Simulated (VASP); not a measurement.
# TmZnS3 (P4mm) in VASP: single point with PBE

Aim: the single point of TmZnS3 with PBE.

All numbers are computed with VASP 6.6.1; they aren't measurements. Logs are shortened: lines on timing, memory, paths and dates and some standing lists are left out, and cuts for length are marked.

## (1) The cell of the first run

Symmetry: P4mm, No. 99, tetragonal system. Conventional cell: a = 4.834 Å, b = 4.834 Å, c = 4.861 Å, α = 90.00°, β = 90.00°, γ = 90.00°. Within 3.0 Å of Tm (site symmetry 4mm) lie 6 S at 2.25 to 2.61 Å. Within 4.5 Å of Zn (site symmetry 4mm) lie 12 S at 3.42 to 3.43 Å and 8 Tm at 4.16 to 4.23 Å. Within 3.0 Å of S (site symmetry 4mm) lie 2 Tm at 2.25 to 2.61 Å. S (site symmetry 2mm) has 2 Tm at 2.42 Å within 3.2 Å.

The cell was generated, and may not be a known phase.

## (2) Single point, PBE

File INCAR:

```
SYSTEM = TmZnS3
PREC = Accurate
ENCUT = 520
EDIFF = 1E-7
ISMEAR = 0
SIGMA = 0.1
LREAL = .False.
LASPH = .True.
NELM = 60
ALGO = Normal
ISIF = 2
LWAVE = .False.
LCHARG = .False.
GGA = PE
NBANDS = 34
```

File KPOINTS:

```
regular mesh
0
Gamma
  4 4 4
  0 0 0
```

File POSCAR:

```
TmZnS3
1.0
    4.8337142300      0.0000000000      0.0000000000
    0.0000000000      4.8337142300      0.0000000000
    0.0000000000      0.0000000000      4.8605298700
Tm Zn S
1 1 3
Direct
    0.5000000000      0.5000000000      0.5120000200
    0.0000000000      0.0000000000      0.0000000000
    0.5000000000      0.5000000000      0.9739999800
    0.0000000000      0.5000000000      0.5000000000
    0.5000000000      0.0000000000      0.5000000000
```

Potentials or basis: VASP PAW PBE potentials, release 64 (Tm, Zn, S).

Launch:

```bash
$ cat potpaw_PBE.64/Tm/POTCAR potpaw_PBE.64/Zn/POTCAR potpaw_PBE.64/S/POTCAR > POTCAR
$ mpirun -np 1 vasp_std > vasp.out
```

OUTCAR:

```text
SYSTEM = TmZnS3
   PREC = Accurate
   ENCUT = 520
   EDIFF = 1E-7
   ISMEAR = 0
   LREAL = .False.
   LASPH = .True.
   NELM = 60
   ISIF = 2
   GGA = PE

 ion  position               nearest neighbor table
   1  0.500  0.500  0.512-   3 2.25   4 2.42   5 2.42   5 2.42   4 2.42   3 2.61
   2  0.000  0.000  0.000-
   3  0.500  0.500  0.974-   1 2.25   1 2.61
   4  0.000  0.500  0.500-   1 2.42   1 2.42
   5  0.500  0.000  0.500-   1 2.42   1 2.42

  LATTYP: Found a simple tetragonal cell.
 ALAT       =     4.8337142300
 C/A-ratio  =     1.0055476263

  Lattice vectors:

 A1 = (   4.8337142300,   0.0000000000,   0.0000000000)
 A2 = (   0.0000000000,   4.8337142300,   0.0000000000)
 A3 = (   0.0000000000,   0.0000000000,   4.8605298700)

Analysis of symmetry for initial positions (statically):
=====================================================================
 Subroutine PRICEL returns:
 Original cell was already a primitive cell.

 Routine SETGRP: Setting up the symmetry group for a
 simple tetragonal supercell.

 Subroutine GETGRP returns: Found  8 space group operations
 (whereof  8 operations were pure point group operations)
 out of a pool of 16 trial point group operations.

The static configuration has the point symmetry C_4v.

Analysis of symmetry for dynamics (positions and initial velocities):
=====================================================================
 Subroutine PRICEL returns:
 Original cell was already a primitive cell.

 Routine SETGRP: Setting up the symmetry group for a
 simple tetragonal supercell.

 Subroutine GETGRP returns: Found  8 space group operations
 (whereof  8 operations were pure point group operations)
 out of a pool of 16 trial point group operations.

The dynamic configuration has the point symmetry C_4v.

 Subroutine INISYM returns: Found  8 space group operations
 (whereof  8 operations are pure point group operations),
 and found     1 'primitive' translations

----------------------------------------------------------------------------------------

                                     Primitive cell

  volume of cell :     113.5653

  direct lattice vectors                    reciprocal lattice vectors
     4.833714230  0.000000000  0.000000000     0.206880248  0.000000000  0.000000000
     0.000000000  4.833714230  0.000000000     0.000000000  0.206880248  0.000000000
     0.000000000  0.000000000  4.860529870     0.000000000  0.000000000  0.205738886

  length of vectors
     4.833714230  4.833714230  4.860529870     0.206880248  0.206880248  0.205738886

  position of ions in fractional coordinates (direct lattice)
     0.500000000  0.500000000  0.512000020
     0.000000000  0.000000000  0.000000000
     0.500000000  0.500000000  0.973999980
     0.000000000  0.500000000  0.500000000
     0.500000000  0.000000000  0.500000000

  ion indices of the primitive-cell ions
   primitive index   ion index
                 1           1
                 2           2
                 3           3
                 4           4
                 5           5

----------------------------------------------------------------------------------------

 KPOINTS: regular mesh

Automatic generation of k-mesh.
 Grid dimensions read from file:
 generate k-points for:    4    4    4

 Generating k-lattice:

  Cartesian coordinates                     Fractional coordinates (reciprocal lattice)
     0.051720062  0.000000000  0.000000000     0.250000000  0.000000000  0.000000000
     0.000000000  0.051720062  0.000000000     0.000000000  0.250000000  0.000000000
     0.000000000  0.000000000  0.051434721     0.000000000  0.000000000  0.250000000

  Length of vectors
     0.051720062  0.051720062  0.051434721

  Shift w.r.t. Gamma in fractional coordinates (k-lattice)
     0.000000000  0.000000000  0.000000000

 Subroutine IBZKPT returns following result:
 ===========================================

 Found     18 irreducible k-points:

 Following reciprocal coordinates:
            Coordinates               Weight
  0.000000  0.000000  0.000000      1.000000
  0.250000  0.000000  0.000000      4.000000
  0.500000  0.000000  0.000000      2.000000
  0.250000  0.250000  0.000000      4.000000
  0.500000  0.250000  0.000000      4.000000
  0.500000  0.500000  0.000000      1.000000
[... 10 lines left out ...]
  0.500000  0.250000  0.500000      4.000000
  0.500000  0.500000  0.500000      1.000000
   k-points           NKPTS =     18   k-points in BZ     NKDIM =     18   number of bands    NBANDS=     34
   number of dos      NEDOS =    301   number of ions     NIONS =      5
   total plane-waves  NPLWV =  46656
   dimension x,y,z NGX =    36 NGY =   36 NGZ =   36
   dimension x,y,z NGXF=    72 NGYF=   72 NGZF=   72
   ions per type =               1   1   3
   NGX,Y,Z   is equivalent  to a cutoff of  12.38, 12.38, 12.31 a.u.
   NGXF,Y,Z  is equivalent  to a cutoff of  24.76, 24.76, 24.63 a.u.
 SYSTEM =  TmZnS3
   PREC   = accura    normal or accurate (medium, high low for compatibility)
   ISTART =      0    job   : 0-new  1-cont  2-samecut
   ICHARG =      2    charge: 1-file 2-atom 10-const
   ISPIN  =      1    spin polarized calculation?
   LNONCOLLINEAR =      F non collinear calculations
   LSORBIT =      F    spin-orbit coupling
   LASPH  =      T    aspherical Exc in radial PAW
   ENCUT  =  520.0 eV  38.22 Ry    6.18 a.u.   8.99  8.99  9.04*2*pi/ulx,y,z
   NELM   =     60;   NELMIN=  2; NELMDL= -5     # of ELM steps
   EDIFF  = 0.1E-06   stopping-criterion for ELM
   LREAL  =      F    real-space projection
   EDIFFG = 0.1E-05   stopping-criterion for IOM
   NSW    =      0    number of steps for IOM
   IBRION =     -1    ionic relax: 0-MD 1-quasi-New 2-CG
   NFREE  =      0    steps in history (QN), initial steepest desc. (CG)
   ISIF   =      2    stress and relaxation
   ISYM   =      2    0-nonsym 1-usesym 2-fastsym
   POTIM  = 0.5000    time-step for ionic-motion
   TEBEG  =    0.0;   TEEND  =   0.0 temperature during run
   PSTRESS=    0.0 pullay stress
   NELECT =      53.0000    total number of electrons
   NUPDOWN=      -1.0000    fix difference up-down
   EMIN   =  10.00;   EMAX   =-10.00  energy-range for DOS
   EFERMI =   0.00;   METHOD = LEGACY
   ISMEAR =     0;   SIGMA  =   0.10  broadening in eV -4-tet -1-fermi 0-gaus
   EFERMI_NEDOS =   21; number of points for ismear=-14 and -15
   IALGO  =     38    algorithm
   IMIX   =      4    mixing-type and parameters
     AMIX     =   0.40;   BMIX     =  1.00
     AMIX_MAG =   1.60;   BMIX_MAG =  1.00
  volume/ion in A,a.u.               =      22.71       153.28
  Fermi-wavevector in a.u.,A,eV,Ry     =   1.269848  2.399664 21.939570  1.612513
  Thomas-Fermi vector in A             =   2.402867
   LORBIT       =      0    0 simple, 1 ext, 2 COOP (PROOUT), +10 PAW based schemes
   GGA     = PE    functional components
   LHFCALC =     F    Hartree Fock is set to
   AEXX    =    0.0000 exact exchange contribution
   IVDW    =     0    specifies the selected vdW correction
   LEPSILON=     F    determine dielectric tensor
   LRPA    =     F    only Hartree local field effects (RPA)
 non-spin polarized calculation
 Gauss-broadening in eV      SIGMA  =   0.10
  energy-cutoff  :      520.00
  volume of cell :      113.57
 maximum number of plane-waves:      3112
 NGX is ok and might be reduce to    36
   NGX = 17   NGY = 17   NGZ = 19

 number of electron      53.0000017 magnetization

 Free energy of the ion-electron system (eV)
  ---------------------------------------------------
  ext. energy  EPLUGINS =         0.00000000
  ---------------------------------------------------
  free energy    TOTEN  =       -17.08556880 eV

  energy without entropy =      -17.00206725  energy(sigma->0) =      -17.04381802

 E-fermi :   2.1246     XC(G=0):  -9.6194

 val. band max:        2.1217735619   @ k =   0.2500   0.2500   0.2500
 cond. band min:       2.1418133397   @ k =   0.2500   0.2500   0.2500
 fundamental gap:      0.0200397778
 Fermi energy:         2.1246408694

 k-point     1 :       0.0000    0.0000    0.0000
  band No.  band energies     occupation
      1     -46.8319      2.00000
      2     -20.3876      2.00000
      3     -20.2694      2.00000
      4     -20.2694      2.00000
      5     -10.7025      2.00000
      6      -9.5249      2.00000
[... 26 lines left out ...]
     33       8.2598      0.00000
     34       8.2686      0.00000

 k-point     2 :       0.2500    0.0000    0.0000
  band No.  band energies     occupation
      1     -46.8316      2.00000
      2     -20.3864      2.00000
      3     -20.3216      2.00000
      4     -20.2682      2.00000
      5     -10.4796      2.00000
      6      -9.4797      2.00000
[... 26 lines left out ...]
     33       6.8790      0.00000
     34       8.1055      0.00000

 k-point     3 :       0.5000    0.0000    0.0000
  band No.  band energies     occupation
      1     -46.8314      2.00000
      2     -20.3852      2.00000
      3     -20.3725      2.00000
      4     -20.2670      2.00000
      5     -10.2902      2.00000
      6      -9.4635      2.00000
[... 26 lines left out ...]
     33       7.3433      0.00000
     34       8.4361      0.00000
[... 482 lines left out ...]
 k-point    17 :       0.5000    0.2500    0.5000
  band No.  band energies     occupation
      1     -46.8306      2.00000
      2     -20.4759      2.00000
      3     -20.3684      2.00000
      4     -20.3165      2.00000
      5      -9.4930      2.00000
      6      -9.0119      2.00000
[... 26 lines left out ...]
     33       9.3489      0.00000
     34       9.3599      0.00000

 k-point    18 :       0.5000    0.5000    0.5000
  band No.  band energies     occupation
      1     -46.8304      2.00000
      2     -20.4745      2.00000
      3     -20.3669      2.00000
      4     -20.3669      2.00000
      5      -8.9913      2.00000
      6      -8.9913      2.00000
[... 26 lines left out ...]
     33       9.6392      0.00000
     34       9.7961      0.00000

------------------------ aborting loop because EDIFF is reached ----------------------------------------

  FORCE on cell =-STRESS in cart. coord.  units (eV):
  Direction    XX          YY          ZZ          XY          YZ          ZX
  --------------------------------------------------------------------------------------
  -------------------------------------------------------------------------------------
  Total        6.3868792      6.3868792      8.1267244      0.0000000      0.0000000     -0.0000000
  in kB       90.1060026     90.1060026    114.6517151      0.0000000      0.0000000     -0.0000000
  external PRESSURE =      98.2879068 kB  Pullay stress =       0.0000000 kB

 VOLUME and BASIS-vectors are now :
 -----------------------------------------------------------------------------
  energy-cutoff  :      520.00
  volume of cell :      113.57
      direct lattice vectors                 reciprocal lattice vectors
     4.833714230  0.000000000  0.000000000     0.206880248  0.000000000  0.000000000
     0.000000000  4.833714230  0.000000000     0.000000000  0.206880248  0.000000000
     0.000000000  0.000000000  4.860529870     0.000000000  0.000000000  0.205738886

 POSITION                                       TOTAL-FORCE (eV/Angst)
 -----------------------------------------------------------------------------------
      2.41686      2.41686      2.48859         0.000000     -0.000000     -3.123653
      0.00000      0.00000      0.00000         0.000000      0.000000      0.068586
      2.41686      2.41686      4.73416         0.000000      0.000000      3.503402
      0.00000      2.41686      2.43026         0.000000      0.000000     -0.224167
      2.41686      0.00000      2.43026         0.000000      0.000000     -0.224167
 -----------------------------------------------------------------------------------
    total drift:                                0.000000      0.000000      0.000024

  FREE ENERGIE OF THE ION-ELECTRON SYSTEM (eV)
  ---------------------------------------------------
  free  energy   TOTEN  =       -17.0855687959 eV

  energy  without entropy=      -17.0020672510  energy(sigma->0) =      -17.04381802
```

It took 6.2 min on 1 thread of AMD EPYC 7R13, shared host; peak memory 0.23 GiB.

Results:

```
Free energy            : -17.0856 eV
Pressure               : 9.8 GPa
Largest force          : 3.503 eV/Å
Band gap on the k mesh : zero (an odd number of electrons rules out a gap without spin polarisation)
```

Forces on the atoms (eV/Å):
```
Tm   0.000  0.000 -3.124
Zn   0.000  0.000  0.069
S    0.000  0.000  3.503
S    0.000  0.000 -0.224
S    0.000  0.000 -0.224
```

Levels at points of the mesh, in eV from the Fermi level:
```
           k point  band 22  band 23  band 24  band 25  band 26  band 27  band 28  band 29  band 30  band 31
(0.00, 0.00, 0.00)    -1.26    -0.31    -0.07    -0.07    -0.07     0.78     0.78     0.79     2.95     3.06
(0.50, 0.00, 0.00)    -0.54    -0.45    -0.44    -0.31    -0.15     0.54     0.61     1.06     3.23     3.51
(0.50, 0.50, 0.00)    -0.57    -0.51    -0.32    -0.30    -0.30    -0.03     0.14     0.28     3.94     5.27
(0.00, 0.00, 0.50)    -0.55    -0.44    -0.44    -0.31    -0.17     0.62     0.62     1.04     3.10     3.53
(0.50, 0.00, 0.50)    -0.58    -0.50    -0.32    -0.32    -0.30    -0.05     0.15     0.28     3.97     5.37
(0.50, 0.50, 0.50)    -0.64    -0.53    -0.53    -0.52    -0.28     0.29     0.29     0.29     5.90     5.90
```

Caveat: the cell stands under pressure; spin-orbit coupling is left out, which moves the levels of the heavy elements; the run has no spin polarisation; semilocal functionals describe open f shells poorly, which spoils levels, moments and volumes; forces of over 1 eV/Å act on the atoms, so gaps and moduli don't describe the material at rest.

The gap in the log of VASP goes by the Fermi energy; the results here count the filled bands.